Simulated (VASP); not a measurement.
# Si7Ge (P1) in VASP: notebook, part 2 of 2

VASP 6.6.1.

## Step 3: Relaxation of volume and atoms at fixed shape, PBEsol

Input file INCAR:

```
  PREC = Accurate
  ENCUT = 550
  EDIFF = 1E-7
  ISMEAR = -1
  SIGMA = 0.05
  LREAL = Auto
  LASPH = True
  NELM = 120
  ALGO = Normal
  ISIF = 8
  LWAVE = False
  LCHARG = False
  GGA = PS
  IBRION = 2
  NSW = 100
  EDIFFG = -0.03
  ISYM = -1
  GGA_COMPAT = False
  NELMIN = 4
```

Input file KPOINTS:

```
explicit points
1
Reciprocal
  0.25000000   0.25000000   0.25000000 1
```

Input file POSCAR:

```
Si7Ge
1.0
   10.9238520000      0.0000000000      0.0000000000
    0.0000000000     10.9238520000      0.0000000000
    0.0000000000      0.0000000000     10.9238520000
Si Ge
56 8
Direct
    0.9997690000      0.0006660000      0.0033690000
    0.9970830000      0.0004010000      0.4992950000
    0.0007200000      0.4993720000      0.9999970000
    0.9993960000      0.5019270000      0.5014890000
    0.5003960000      0.0003510000      0.4987140000
    0.4957430000      0.4999570000      0.4982600000
    0.1249320000      0.1267470000      0.1239170000
    0.1251500000      0.1222650000      0.6238730000
    0.1298630000      0.6266950000      0.1238570000
    0.1255050000      0.6254120000      0.6248120000
    0.6269780000      0.1259920000      0.1245100000
    0.6254030000      0.6255110000      0.1240330000
    0.6239780000      0.6212240000      0.6271380000
    0.2481830000      0.2527050000      0.0016730000
    0.2526600000      0.2525880000      0.5023330000
    0.2488100000      0.7503080000      0.0038720000
    0.2501540000      0.7518520000      0.4998260000
    0.7478260000      0.2504300000      0.0032860000
    0.7488430000      0.7508800000      0.9975180000
    0.7505940000      0.7508320000      0.4993340000
    0.3755380000      0.3755030000      0.1240430000
    0.3731460000      0.3757320000      0.6238560000
    0.3737060000      0.8759430000      0.1244210000
    0.3768720000      0.8780000000      0.6268420000
    0.8762730000      0.3717020000      0.1235900000
    0.8745050000      0.3737220000      0.6246280000
    0.8715820000      0.8755310000      0.6250110000
    0.2535720000      0.0003740000      0.2484120000
    0.2493490000      0.0005270000      0.7515410000
    0.2510810000      0.5007020000      0.2500980000
    0.2496010000      0.5000300000      0.7517790000
    0.7523190000      0.0020230000      0.2483480000
    0.7513800000      0.9967470000      0.7475360000
    0.7525420000      0.5021770000      0.2535700000
    0.7506280000      0.5008470000      0.7508280000
    0.3741910000      0.1238220000      0.3753130000
    0.3735720000      0.1268830000      0.8771280000
    0.3760470000      0.6249290000      0.3764070000
    0.3767510000      0.6238080000      0.8741120000
    0.8740010000      0.1266150000      0.3776440000
    0.8749730000      0.1254810000      0.8729070000
    0.8732790000      0.6242920000      0.3759930000
    0.8741420000      0.6247550000      0.8754860000
    0.0033850000      0.2494910000      0.7498260000
    0.9997490000      0.7527660000      0.2498370000
    0.9986500000      0.7504480000      0.7520190000
    0.4995240000      0.2521150000      0.2483410000
    0.4990680000      0.2494200000      0.7512370000
    0.4982100000      0.7521760000      0.2487690000
    0.4991560000      0.7532530000      0.7506540000
    0.1276290000      0.3728370000      0.3754600000
    0.1272940000      0.3740930000      0.8743040000
    0.1250720000      0.8720050000      0.3753730000
    0.1253750000      0.8763750000      0.8747660000
    0.6248980000      0.3753270000      0.3768820000
    0.6265800000      0.3703840000      0.8746340000
    0.5009180000      0.9979970000      0.9980830000
    0.4978840000      0.4963500000      0.0002110000
    0.6246150000      0.1265700000      0.6225760000
    0.7497720000      0.2470960000      0.5006480000
    0.8760870000      0.8759690000      0.1264900000
    0.0000710000      0.2473490000      0.2502310000
    0.6262340000      0.8738410000      0.3709770000
    0.6217460000      0.8735470000      0.8744890000
```

Potentials or basis: VASP PAW PBE potentials, release 64 (Si, Ge_d).

Launch:

```sh
cat potpaw_PBE.64/Si/POTCAR potpaw_PBE.64/Ge_d/POTCAR > POTCAR
mpirun -np 1 vasp_std > vasp.out
```

It took 48 min on 1 thread of Intel Xeon 6975P-C (Granite Rapids), shared host; peak memory 1.3 GiB.

The run converged. Its results:

```yaml
Free_energy: -360.9717 eV
Relaxed_volume: 20.35 Å³/atom
Relaxed_cell: a = 10.921 Å, b = 10.921 Å, c = 10.921 Å, α = 90.00°, β = 90.00°, γ = 90.00°
Space_group_after_relaxing_to_0.1_Å: P1 (No. 1)
Energy_gained_by_relaxing: 12.1 meV/atom
Ionic_steps: 10
Pressure_after_relaxing: 0.0 GPa
Largest_force_after_relaxing: 0.029 eV/Å
Band_gap_on_the_k_mesh: 1.03 eV
```

Forces in eV/Å, atoms in the order of the input:
```
Si   0.010 -0.002  0.001
Si  -0.001  0.029 -0.005
Si  -0.001  0.004  0.009
Si   0.004 -0.002 -0.006
Si  -0.001  0.006  0.017
Si   0.014  0.006  0.006
Si   0.002  0.003  0.002
Si  -0.005  0.021  0.006
Si  -0.004 -0.001  0.002
Si   0.001 -0.018  0.008
Si   0.002 -0.006  0.013
Si  -0.004  0.013 -0.002
Si   0.009  0.015 -0.001
Si   0.004 -0.019 -0.009
Si  -0.005  0.009 -0.007
Si   0.007 -0.013 -0.002
Si  -0.007 -0.014 -0.014
Si  -0.009  0.000 -0.006
Si  -0.004  0.006  0.002
Si   0.015  0.009 -0.003
Si  -0.004 -0.007 -0.005
Si   0.001 -0.005  0.002
Si  -0.001 -0.005 -0.003
Si   0.002 -0.015 -0.001
Si   0.003  0.002 -0.003
Si  -0.003  0.004 -0.003
Si  -0.002  0.017  0.008
Si  -0.002 -0.006 -0.014
Si   0.000 -0.002 -0.012
Si  -0.010 -0.010 -0.007
Si   0.012 -0.001  0.007
Si  -0.002 -0.004  0.011
Si   0.002  0.001  0.014
Si  -0.007  0.007  0.002
Si  -0.011  0.004 -0.015
Si  -0.007 -0.007  0.003
Si   0.021 -0.004 -0.005
Si   0.002 -0.026 -0.011
Si  -0.013 -0.010 -0.013
Si  -0.001  0.000 -0.011
Si  -0.002 -0.008 -0.007
Si   0.000  0.002 -0.001
Si   0.003  0.004  0.000
Si  -0.007  0.001  0.005
Si  -0.002  0.001 -0.003
Si   0.010  0.002 -0.003
Si   0.002 -0.009 -0.002
Si   0.012  0.003  0.004
Si  -0.003  0.006  0.010
Si   0.004 -0.007  0.008
Si  -0.004  0.001 -0.004
Si   0.009  0.010  0.008
Si  -0.017  0.000 -0.005
Si   0.006 -0.004 -0.006
Si  -0.001 -0.011 -0.002
Si  -0.022  0.010 -0.002
Ge   0.011 -0.005  0.007
Ge  -0.016  0.023 -0.003
Ge   0.012  0.002  0.004
Ge   0.010 -0.017 -0.005
Ge  -0.002  0.003  0.015
Ge  -0.002 -0.004 -0.002
Ge  -0.006  0.013  0.023
Ge  -0.005  0.005  0.008
```

Stress tensor (GPa, compression positive):
```
 0.01 -1.13 -1.13
-1.13  0.01 -1.14
-1.13 -1.14  0.01
```

The path:
```csv
step,energy change (eV),largest force (eV/Å),pressure (GPa),volume (Å³)
1,0.0000,1.1911,0.07,1303.55
2,-0.6694,0.4512,-0.17,1305.34
3,-0.6700,0.4707,-0.18,1305.40
4,-0.7391,0.1554,0.11,1301.20
5,-0.7480,0.1370,0.26,1299.07
6,-0.7637,0.0851,-0.14,1304.84
7,-0.7638,0.0845,-0.17,1305.23
8,-0.7702,0.0480,0.00,1302.80
9,-0.7705,0.0495,0.04,1302.23
10,-0.7725,0.0290,0.01,1302.62
```

Final structure:
```
CELL_PARAMETERS angstrom
10.92126 0.00000 0.00000
0.00000 10.92126 0.00000
0.00000 0.00000 10.92126
ATOMIC_POSITIONS crystal
Si 0.00228 0.00150 0.99781
Si 0.00036 0.99828 0.50017
Si 0.00022 0.50006 0.99982
Si 0.00132 0.50091 0.50115
Si 0.49595 0.99904 0.49888
Si 0.49899 0.50022 0.49948
Si 0.12708 0.12366 0.12343
Si 0.12485 0.12445 0.62461
Si 0.12552 0.62433 0.12546
Si 0.12513 0.62643 0.62550
Si 0.62687 0.12866 0.12688
Si 0.62653 0.62571 0.12675
Si 0.62489 0.62314 0.62499
Si 0.24888 0.25128 0.00028
Si 0.25035 0.24988 0.50090
Si 0.24863 0.75017 0.99963
Si 0.24962 0.75061 0.50049
Si 0.75110 0.24999 0.99939
Si 0.75070 0.74612 0.00000
Si 0.75107 0.74772 0.50166
Si 0.37335 0.37392 0.12683
Si 0.37449 0.37628 0.62538
Si 0.37257 0.87343 0.12645
Si 0.37357 0.87556 0.62488
Si 0.87388 0.37681 0.12365
Si 0.87819 0.37750 0.62727
Si 0.87621 0.87386 0.62491
Si 0.24967 0.99960 0.25048
Si 0.24943 0.00016 0.74994
Si 0.25037 0.50038 0.25108
Si 0.24873 0.50046 0.74968
Si 0.75049 0.00291 0.24991
Si 0.75390 0.99956 0.74979
Si 0.75034 0.50092 0.25008
Si 0.75063 0.49958 0.75031
Si 0.37433 0.12574 0.37477
Si 0.37166 0.12791 0.87443
Si 0.37457 0.62588 0.37596
Si 0.37304 0.62633 0.87363
Si 0.87600 0.12269 0.37581
Si 0.87651 0.12580 0.87486
Si 0.87617 0.62419 0.37618
Si 0.87585 0.62408 0.87516
Si 0.00112 0.25006 0.74992
Si 0.00204 0.74836 0.25204
Si 0.99989 0.74981 0.75056
Si 0.49953 0.25069 0.25063
Si 0.49717 0.25202 0.75162
Si 0.49774 0.74760 0.24808
Si 0.49731 0.74789 0.74637
Si 0.12736 0.37712 0.37781
Si 0.12481 0.37553 0.87520
Si 0.12574 0.87501 0.37562
Si 0.12514 0.87526 0.87442
Si 0.62331 0.37788 0.37313
Si 0.62697 0.37294 0.87343
Ge 0.49843 0.00229 0.00170
Ge 0.50039 0.49938 0.99969
Ge 0.62228 0.12356 0.62653
Ge 0.75123 0.25295 0.49933
Ge 0.87635 0.87509 0.12440
Ge 0.00122 0.25038 0.25008
Ge 0.62451 0.87407 0.37423
Ge 0.62612 0.87208 0.87285
```

Levels at points of the mesh, in eV from the valence-band top:
```
           k point  band 166  band 167  band 168  band 169  band 170  band 171
(0.25, 0.25, 0.25)     -0.48     -0.01      0.00      1.03      1.05      1.11
```

Caveat: the PAW data sets were made with another functional, which shifts forces and pressure a little; a shifted mesh leaves out Γ, where band edges can lie. A k mesh can miss the band edges.
